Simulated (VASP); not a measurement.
# Si3C2 (P6_3/mmc) in VASP: notebook

The runs below take Si3C2 through relaxation of cell and atoms, single point, with PBE.

All numbers are computed with VASP 6.6.1; they aren't measurements. Logs are shortened: lines on timing, memory, paths and dates and some standing lists are left out, and cuts for length are marked.

## Step 1: The cell of the first run

It takes space group P6_3/mmc (No. 194, hexagonal). The conventional cell has a = 3.099 Å, b = 3.099 Å, c = 16.382 Å, α = 90.00°, β = 90.00°, γ = 120.00°. Within 3.6 Å of Si (site symmetry -6m2) lie 2 C at 2.73 Å and 12 Si at 3.10 to 3.30 Å. Si (site symmetry 3m) has 3 C at 1.79 Å within 2.4 Å. Within 2.4 Å of C (site symmetry 3m) lie 3 Si at 1.79 Å.

## Step 2: Relaxation of cell and atoms, PBE

INCAR

```
SYSTEM = Si3C2
PREC = Accurate
ENCUT = 600
EDIFF = 1E-6
ISMEAR = 0
SIGMA = 0.1
LREAL = .FALSE.
LASPH = .TRUE.
NELM = 80
ALGO = Normal
ISIF = 3
LWAVE = .FALSE.
LCHARG = .FALSE.
GGA = PE
IBRION = 2
NSW = 100
EDIFFG = -0.01
```

KPOINTS

```
Automatic mesh
0
G
  12 12 4
  0 0 0
```

POSCAR

```
Si3C2
1.0
    3.0987734086      0.0000000000      0.0000000000
   -1.5493867043      2.6836164924      0.0000000000
    0.0000000000      0.0000000000     16.3816035206
Si C
6 4
Direct
    0.3333333333      0.6666666667      0.2500000000
    0.3333333333      0.6666666667      0.5808264937
    0.3333333333      0.6666666667      0.9191735063
    0.6666666667      0.3333333333      0.0808264937
    0.6666666667      0.3333333333      0.4191735063
    0.6666666667      0.3333333333      0.7500000000
    0.3333333333      0.6666666667      0.0833830195
    0.3333333333      0.6666666667      0.4166169805
    0.6666666667      0.3333333333      0.5833830195
    0.6666666667      0.3333333333      0.9166169805
```

Potentials or basis: VASP PAW PBE potentials, release 64 (Si, C).

Launch:

```sh
$ cat potpaw_PBE.64/Si/POTCAR potpaw_PBE.64/C/POTCAR > POTCAR
$ mpirun -np 1 vasp_std > vasp.out
```

OUTCAR:

```text
SYSTEM = Si3C2
   PREC = Accurate
   ENCUT = 600
   EDIFF = 1E-6
   ISMEAR = 0
   LREAL = .FALSE.
   LASPH = .TRUE.
   NELM = 80
   ISIF = 3
   GGA = PE
   IBRION = 2
   NSW = 100
   EDIFFG = -0.01

 ion  position               nearest neighbor table
   1  0.333  0.667  0.250-
   2  0.333  0.667  0.581-   9 1.79   9 1.79   9 1.79
   3  0.333  0.667  0.919-  10 1.79  10 1.79  10 1.79
   4  0.667  0.333  0.081-   7 1.79   7 1.79   7 1.79
   5  0.667  0.333  0.419-   8 1.79   8 1.79   8 1.79
   6  0.667  0.333  0.750-
   7  0.333  0.667  0.083-   4 1.79   4 1.79   4 1.79
   8  0.333  0.667  0.417-   5 1.79   5 1.79   5 1.79
   9  0.667  0.333  0.583-   2 1.79   2 1.79   2 1.79
  10  0.667  0.333  0.917-   3 1.79   3 1.79   3 1.79

  LATTYP: Found a hexagonal cell.
 ALAT       =     3.0987734086
 C/A-ratio  =     5.2864799585

  Lattice vectors:

 A1 = (   3.0987734086,   0.0000000000,   0.0000000000)
 A2 = (  -1.5493867043,   2.6836164924,   0.0000000000)
 A3 = (   0.0000000000,   0.0000000000,  16.3816035206)

Analysis of symmetry for initial positions (statically):
=====================================================================
 Subroutine PRICEL returns:
 Original cell was already a primitive cell.

 Routine SETGRP: Setting up the symmetry group for a
 hexagonal supercell.

 Subroutine GETGRP returns: Found 24 space group operations
 (whereof 12 operations were pure point group operations)
 out of a pool of 24 trial point group operations.

The static configuration has the point symmetry D_3d.
 The point group associated with its full space group is D_6h.

Analysis of symmetry for dynamics (positions and initial velocities):
=====================================================================
 Subroutine PRICEL returns:
 Original cell was already a primitive cell.

 Routine SETGRP: Setting up the symmetry group for a
 hexagonal supercell.

 Subroutine GETGRP returns: Found 24 space group operations
 (whereof 12 operations were pure point group operations)
 out of a pool of 24 trial point group operations.

The dynamic configuration has the point symmetry D_3d.
 The point group associated with its full space group is D_6h.

 Subroutine INISYM returns: Found 24 space group operations
 (whereof 12 operations are pure point group operations),
 and found     1 'primitive' translations

----------------------------------------------------------------------------------------

                                     Primitive cell

  volume of cell :     136.2281

  direct lattice vectors                    reciprocal lattice vectors
     3.098773409  0.000000000  0.000000000     0.322708333  0.186315743  0.000000000
    -1.549386704  2.683616492  0.000000000     0.000000000  0.372631485  0.000000000
     0.000000000  0.000000000 16.381603521     0.000000000  0.000000000  0.061044085

  length of vectors
     3.098773409  3.098773409 16.381603521     0.372631485  0.372631485  0.061044085

  position of ions in fractional coordinates (direct lattice)
     0.333333333  0.666666667  0.250000000
     0.333333333  0.666666667  0.580826494
     0.333333333  0.666666667  0.919173506
     0.666666667  0.333333333  0.080826494
     0.666666667  0.333333333  0.419173506
     0.666666667  0.333333333  0.750000000
     0.333333333  0.666666667  0.083383019
     0.333333333  0.666666667  0.416616981
     0.666666667  0.333333333  0.583383019
     0.666666667  0.333333333  0.916616981

  ion indices of the primitive-cell ions
   primitive index   ion index
                 1           1
                 2           2
                 3           3
                 4           4
                 5           5
                 6           6
                 7           7
                 8           8
                 9           9
                10          10

----------------------------------------------------------------------------------------

 KPOINTS: Automatic mesh

Automatic generation of k-mesh.
 Grid dimensions read from file:
 generate k-points for:   12   12    4

 Generating k-lattice:

  Cartesian coordinates                     Fractional coordinates (reciprocal lattice)
     0.026892361  0.015526312  0.000000000     0.083333333  0.000000000  0.000000000
     0.000000000  0.031052624  0.000000000     0.000000000  0.083333333  0.000000000
     0.000000000  0.000000000  0.015261021     0.000000000  0.000000000  0.250000000

  Length of vectors
     0.031052624  0.031052624  0.015261021

  Shift w.r.t. Gamma in fractional coordinates (k-lattice)
     0.000000000  0.000000000  0.000000000

 Subroutine IBZKPT returns following result:
 ===========================================

 Found     57 irreducible k-points:

 Following reciprocal coordinates:
            Coordinates               Weight
  0.000000  0.000000  0.000000      1.000000
  0.083333  0.000000  0.000000      6.000000
  0.166667 -0.000000  0.000000      6.000000
  0.250000  0.000000  0.000000      6.000000
  0.333333  0.000000  0.000000      6.000000
  0.416667 -0.000000  0.000000      6.000000
[... 16 lines left out ...]
  0.250000  0.000000  0.250000     12.000000
  0.333333  0.000000  0.250000     12.000000
 [... further k-points ...]
   k-points           NKPTS =     57   k-points in BZ     NKDIM =     57   number of bands    NBANDS=     26
   number of dos      NEDOS =    301   number of ions     NIONS =     10
   total plane-waves  NPLWV = 109760
   dimension x,y,z NGX =    28 NGY =   28 NGZ =  140
   dimension x,y,z NGXF=    56 NGYF=   56 NGZF=  280
   ions per type =               6   4
   NGX,Y,Z   is equivalent  to a cutoff of  15.02, 15.02, 14.21 a.u.
   NGXF,Y,Z  is equivalent  to a cutoff of  30.04, 30.04, 28.42 a.u.
 SYSTEM =  Si3C2
   PREC   = accura    normal or accurate (medium, high low for compatibility)
   ISTART =      0    job   : 0-new  1-cont  2-samecut
   ICHARG =      2    charge: 1-file 2-atom 10-const
   ISPIN  =      1    spin polarized calculation?
   LNONCOLLINEAR =      F non collinear calculations
   LSORBIT =      F    spin-orbit coupling
   LASPH  =      T    aspherical Exc in radial PAW
   ENCUT  =  600.0 eV  44.10 Ry    6.64 a.u.   6.19  6.19 32.72*2*pi/ulx,y,z
   NELM   =     80;   NELMIN=  2; NELMDL= -5     # of ELM steps
   EDIFF  = 0.1E-05   stopping-criterion for ELM
   LREAL  =      F    real-space projection
   EDIFFG = -.1E-01   stopping-criterion for IOM
   NSW    =    100    number of steps for IOM
   IBRION =      2    ionic relax: 0-MD 1-quasi-New 2-CG
   NFREE  =      1    steps in history (QN), initial steepest desc. (CG)
   ISIF   =      3    stress and relaxation
   ISYM   =      2    0-nonsym 1-usesym 2-fastsym
   POTIM  = 0.5000    time-step for ionic-motion
   TEBEG  =    0.0;   TEEND  =   0.0 temperature during run
   PSTRESS=    0.0 pullay stress
   NELECT =      40.0000    total number of electrons
   NUPDOWN=      -1.0000    fix difference up-down
   EMIN   =  10.00;   EMAX   =-10.00  energy-range for DOS
   EFERMI =   0.00;   METHOD = LEGACY
   ISMEAR =     0;   SIGMA  =   0.10  broadening in eV -4-tet -1-fermi 0-gaus
   EFERMI_NEDOS =   21; number of points for ismear=-14 and -15
   IALGO  =     38    algorithm
   IMIX   =      4    mixing-type and parameters
     AMIX     =   0.40;   BMIX     =  1.00
     AMIX_MAG =   1.60;   BMIX_MAG =  1.00
  volume/ion in A,a.u.               =      13.62        91.93
  Fermi-wavevector in a.u.,A,eV,Ry     =   1.088109  2.056229 16.109057  1.183982
  Thomas-Fermi vector in A             =   2.224284
   LORBIT       =      0    0 simple, 1 ext, 2 COOP (PROOUT), +10 PAW based schemes
   GGA     = PE    functional components
   LHFCALC =     F    Hartree Fock is set to
   AEXX    =    0.0000 exact exchange contribution
   IVDW    =     0    specifies the selected vdW correction
   LEPSILON=     F    determine dielectric tensor
   LRPA    =     F    only Hartree local field effects (RPA)
 conjugate gradient relaxation of ions
 non-spin polarized calculation
 Gauss-broadening in eV      SIGMA  =   0.10
  energy-cutoff  :      600.00
  volume of cell :      136.23
 maximum number of plane-waves:      4577
 NGX is ok and might be reduce to    28

--------------------------------------- Ionic step        1  -------------------------------------------

 number of electron      40.0000000 magnetization

 Free energy of the ion-electron system (eV)
  ---------------------------------------------------
  ext. energy  EPLUGINS =         0.00000000
  ---------------------------------------------------
  free energy    TOTEN  =       -64.31089240 eV

  energy without entropy =      -64.30181049  energy(sigma->0) =      -64.30635144

------------------------ aborting loop because EDIFF is reached ----------------------------------------

  FORCE on cell =-STRESS in cart. coord.  units (eV):
  Direction    XX          YY          ZZ          XY          YZ          ZX
  --------------------------------------------------------------------------------------
  -------------------------------------------------------------------------------------
  Total        1.7935941      1.7935941     -2.2453085      0.0000000     -0.0000000     -0.0000000
  in kB       21.0944426     21.0944426    -26.4070517      0.0000000     -0.0000000     -0.0000000
  external PRESSURE =       5.2606112 kB  Pullay stress =       0.0000000 kB
[... 113 lines left out ...]
  FREE ENERGIE OF THE ION-ELECTRON SYSTEM (eV)
  ---------------------------------------------------
  free  energy   TOTEN  =       -64.3438028885 eV

  energy  without entropy=      -64.3365603930  energy(sigma->0) =      -64.34018164

[... ionic steps 4 to 23 ...]

--------------------------------------- Ionic step       24  -------------------------------------------

 number of electron      40.0000000 magnetization

------------------------ aborting loop because EDIFF is reached ----------------------------------------

  FORCE on cell =-STRESS in cart. coord.  units (eV):
  Direction    XX          YY          ZZ          XY          YZ          ZX
  --------------------------------------------------------------------------------------
  -------------------------------------------------------------------------------------
  Total       -0.1511155     -0.1511155      0.0034741      0.0000000      0.0000000      0.0000000
  in kB       -1.8113633     -1.8113633      0.0416423      0.0000000      0.0000000      0.0000000
  external PRESSURE =      -1.1936948 kB  Pullay stress =       0.0000000 kB
[... 73 lines left out ...]
  energy  without entropy=      -64.4195904178  energy(sigma->0) =      -64.42652444

--------------------------------------- Ionic step       26  -------------------------------------------

 number of electron      40.0000000 magnetization

 Free energy of the ion-electron system (eV)
  ---------------------------------------------------
  ext. energy  EPLUGINS =         0.00000000
  ---------------------------------------------------
  free energy    TOTEN  =       -64.43349393 eV

  energy without entropy =      -64.41962565  energy(sigma->0) =      -64.42655979

 E-fermi :   8.1725     XC(G=0): -10.5171

 val. band max:        8.0944406002   @ k =   0.2500   0.2500   0.0000
 cond. band min:       8.1773410349   @ k =   0.5000   0.0000   0.5000
 fundamental gap:      0.0829004347
 Fermi energy:         8.1725375773

 k-point     1 :       0.0000    0.0000    0.0000
  band No.  band energies     occupation
      1      -8.3547      2.00000
      2      -8.2852      2.00000
      3      -7.5791      2.00000
      4      -7.4570      2.00000
      5      -2.4420      2.00000
      6      -1.8481      2.00000
[... 685 lines left out ...]
     25      10.3217      0.00000
     26      10.4921      0.00000

 [... further k-points ...]

------------------------ aborting loop because EDIFF is reached ----------------------------------------

  FORCE on cell =-STRESS in cart. coord.  units (eV):
  Direction    XX          YY          ZZ          XY          YZ          ZX
  --------------------------------------------------------------------------------------
  -------------------------------------------------------------------------------------
  Total        0.0151006      0.0151006      0.0156612      0.0000000      0.0000000      0.0000000
  in kB        0.1811281      0.1811281      0.1878526      0.0000000      0.0000000      0.0000000
  external PRESSURE =       0.1833696 kB  Pullay stress =       0.0000000 kB
[... 25 lines left out ...]
  FREE ENERGIE OF THE ION-ELECTRON SYSTEM (eV)
  ---------------------------------------------------
  free  energy   TOTEN  =       -64.4334939252 eV

  energy  without entropy=      -64.4196256502  energy(sigma->0) =      -64.42655979

 reached required accuracy - stopping structural energy minimisation
```

It took 28 min on 1 thread of Intel Xeon 6975P-C (Granite Rapids), shared host; peak memory 0.46 GiB.

Results:

- Free energy: -64.4335 eV
- Relaxed volume: 13.36 Å³/atom
- Relaxed cell: a = 3.113 Å, b = 3.113 Å, c = 15.912 Å, α = 90.00°, β = 90.00°, γ = 120.00°
- Space group after relaxing (to 0.1 Å): P6_3/mmc (No. 194)
- Energy gained by relaxing: 12.3 meV/atom
- Ionic steps: 26
- Pressure after relaxing: 0.0 GPa
- Largest force after relaxing: 0.006 eV/Å
- Band gap on the k mesh: zero (bands 20 and 21 overlap by 4.11 eV)

Forces on the atoms (eV/Å):
```
Si   0.000  0.000  0.000
Si   0.000  0.000 -0.006
Si   0.000  0.000  0.006
Si   0.000  0.000 -0.006
Si   0.000  0.000  0.006
Si   0.000  0.000  0.000
C    0.000  0.000 -0.004
C    0.000  0.000  0.004
C    0.000  0.000 -0.004
C    0.000  0.000  0.004
```

The path:
```csv
step,energy change (eV),largest force (eV/Å),pressure (GPa),volume (Å³)
1,0.0000,0.2299,0.53,136.23
2,-0.0329,0.1890,-2.40,137.09
3,-0.0329,0.1892,-2.39,137.09
4,-0.0615,0.1524,-1.90,135.60
5,-0.0886,0.1034,-1.02,133.21
6,-0.0597,0.1043,1.12,128.42
7,-0.0936,0.1096,-0.52,131.98
8,-0.0938,0.1103,-0.38,131.65
9,-0.0973,0.1011,0.41,131.34
10,-0.0974,0.0988,0.57,131.28
11,-0.1007,0.0835,0.41,131.61
12,-0.1071,0.0915,-0.07,132.60
13,-0.1066,0.1197,-0.93,134.60
14,-0.1089,0.1055,-0.51,133.57
15,-0.1120,0.0976,0.03,133.35
16,-0.1128,0.0924,0.41,133.19
17,-0.1157,0.0818,0.24,133.33
18,-0.1206,0.0490,-0.26,133.74
19,-0.1210,0.0365,-0.44,133.89
20,-0.1220,0.0355,0.08,133.50
21,-0.1220,0.0344,0.03,133.54
22,-0.1222,0.0295,0.00,133.56
23,-0.1225,0.0127,-0.09,133.64
24,-0.1225,0.0081,-0.12,133.66
25,-0.1226,0.0075,0.11,133.51
26,-0.1226,0.0060,0.02,133.57
```

Final structure:
```cif
data_structure
_symmetry_space_group_name_H-M 'P 1'
_symmetry_Int_Tables_number 1
_cell_length_a 3.1134
_cell_length_b 3.1134
_cell_length_c 15.9118
_cell_angle_alpha 90.000
_cell_angle_beta 90.000
_cell_angle_gamma 120.000
_cell_volume 133.57
loop_
_atom_site_label
_atom_site_type_symbol
_atom_site_fract_x
_atom_site_fract_y
_atom_site_fract_z
_atom_site_occupancy
Si1 Si 0.33333 0.66667 0.25000 1
Si2 Si 0.33333 0.66667 0.58937 1
Si3 Si 0.33333 0.66667 0.91063 1
Si4 Si 0.66667 0.33333 0.08937 1
Si5 Si 0.66667 0.33333 0.41063 1
Si6 Si 0.66667 0.33333 0.75000 1
C1 C 0.33333 0.66667 0.08893 1
C2 C 0.33333 0.66667 0.41107 1
C3 C 0.66667 0.33333 0.58893 1
C4 C 0.66667 0.33333 0.91107 1
```

## Step 3: Relaxation of cell and atoms, PBE

INCAR

```
SYSTEM = Si3C2
PREC     = Accurate       ! precision mode
ENCUT    = 600            ! plane-wave cutoff, eV
EDIFF    = 1E-7           ! SCF threshold, eV
ISMEAR   = 0              ! smearing method
SIGMA    = 0.1            ! smearing width, eV
LREAL    = .FALSE.        ! projectors in reciprocal space
LASPH    = .TRUE.         ! aspherical terms in the spheres
NELM     = 100            ! most SCF steps
ALGO     = Normal         ! electronic algorithm
ISIF     = 3              ! what is computed and relaxed
LWAVE    = .FALSE.        ! write WAVECAR
LCHARG   = .FALSE.        ! write CHGCAR
GGA      = PE             ! functional
IBRION   = 2              ! ionic algorithm
NSW      = 100            ! ionic steps
EDIFFG   = -0.01          ! ionic threshold
NELECT   = 39.0
```

KPOINTS is that of step 2.

POSCAR is that of step 2.

Potentials or basis: VASP PAW PBE potentials, release 64 (Si, C).

Launch:

```sh
$ cat potpaw_PBE.64/Si/POTCAR potpaw_PBE.64/C/POTCAR > POTCAR
$ mpirun -np 1 vasp_std > vasp.out
```

It took 21 min on 1 thread of Intel Xeon 6975P-C (Granite Rapids), shared host; peak memory 0.45 GiB.

Results (log left out):

```
Free energy                           : -73.8184 eV
Relaxed volume                        : 11.11 Å³/atom
Relaxed cell                          : a = 3.066 Å, b = 3.066 Å, c = 13.646 Å, α = 90.00°, β = 90.00°, γ = 120.00°
Space group after relaxing (to 0.1 Å) : P6_3/mmc (No. 194)
Energy gained by relaxing             : 183.0 meV/atom
Ionic steps                           : 16
Largest force after relaxing          : 0.007 eV/Å
```

Forces in eV/Å, atoms in the order of the input:
```
Si   0.000  0.000  0.000
Si   0.000  0.000 -0.003
Si   0.000  0.000  0.003
Si   0.000  0.000 -0.003
Si   0.000  0.000  0.003
Si   0.000  0.000  0.000
C    0.000  0.000 -0.007
C    0.000  0.000  0.007
C    0.000  0.000 -0.007
C    0.000  0.000  0.007
```

The path:
```
step  energy change (eV)  largest force (eV/Å)  pressure (GPa)  volume (Å³)
   1              0.0000                0.3621          -12.05       136.23
   2             -0.7607                0.5172            8.01       116.97
   3             -0.7796                0.4850            4.66       119.40
   4             -1.4589                0.4122            4.69       113.55
   5             -1.7376                0.2600            6.58       108.11
   6             -1.7386                0.2255            6.97       107.43
   7             -1.8088                0.1588           -2.60       112.40
   8             -1.8206                0.1608           -0.10       110.99
   9             -1.8238                0.1337           -0.07       110.97
  10             -1.8293                0.0494            0.00       110.89
  11             -1.8297                0.0363            0.02       110.86
  12             -1.8301                0.0213            0.16       110.87
  13             -1.8302                0.0153            0.22       110.88
  14             -1.8303                0.0115           -0.10       111.09
  15             -1.8303                0.0120           -0.06       111.07
  16             -1.8304                0.0074           -0.04       111.05
```

Final structure:
```
CELL_PARAMETERS angstrom
3.06551 0.00000 0.00000
-1.53275 2.65481 0.00000
0.00000 0.00000 13.64559
ATOMIC_POSITIONS crystal
Si 0.33333 0.66667 0.25000
Si 0.33333 0.66667 0.57713
Si 0.33333 0.66667 0.92287
Si 0.66667 0.33333 0.07713
Si 0.66667 0.33333 0.42287
Si 0.66667 0.33333 0.75000
C 0.33333 0.66667 0.08781
C 0.33333 0.66667 0.41219
C 0.66667 0.33333 0.58781
C 0.66667 0.33333 0.91219
```

Levels at points of the mesh, in eV from the Fermi level:
| k point | band 16 | band 17 | band 18 | band 19 | band 20 | band 21 | band 22 | band 23 | band 24 | band 25 |
| --- | --- | --- | --- | --- | --- | --- | --- | --- | --- | --- |
| (0.00, 0.00, 0.00) | -3.64 | -3.64 | -1.39 | 1.95 | 2.47 | 2.69 | 4.15 | 4.20 | 4.20 | 4.82 |
| (0.50, 0.00, 0.00) | -4.77 | -4.40 | -3.80 | -1.78 | -0.96 | -0.50 | 0.34 | 1.01 | 1.64 | 2.62 |
| (0.00, 0.00, 0.50) | -3.66 | -2.90 | -2.90 | 2.37 | 2.37 | 3.59 | 3.59 | 4.26 | 4.26 | 4.45 |
| (0.50, 0.00, 0.50) | -4.97 | -3.69 | -3.69 | -1.85 | -1.85 | 0.14 | 0.14 | 1.48 | 1.48 | 2.86 |

Caveat: the cell carries a net charge on a neutralising background, which shifts energy and pressure; the cell is charged against a uniform background, so pressure and absolute levels hang on convention; the volume moved by over 15 % at a fixed basis, so the end points are rough; an odd number of electrons without spin polarisation forces a metal; a magnetic or distorted state may lie lower.

(Part 1 of 2 ends here.)

The gap in the log of VASP goes by the Fermi energy; the results here count the filled bands.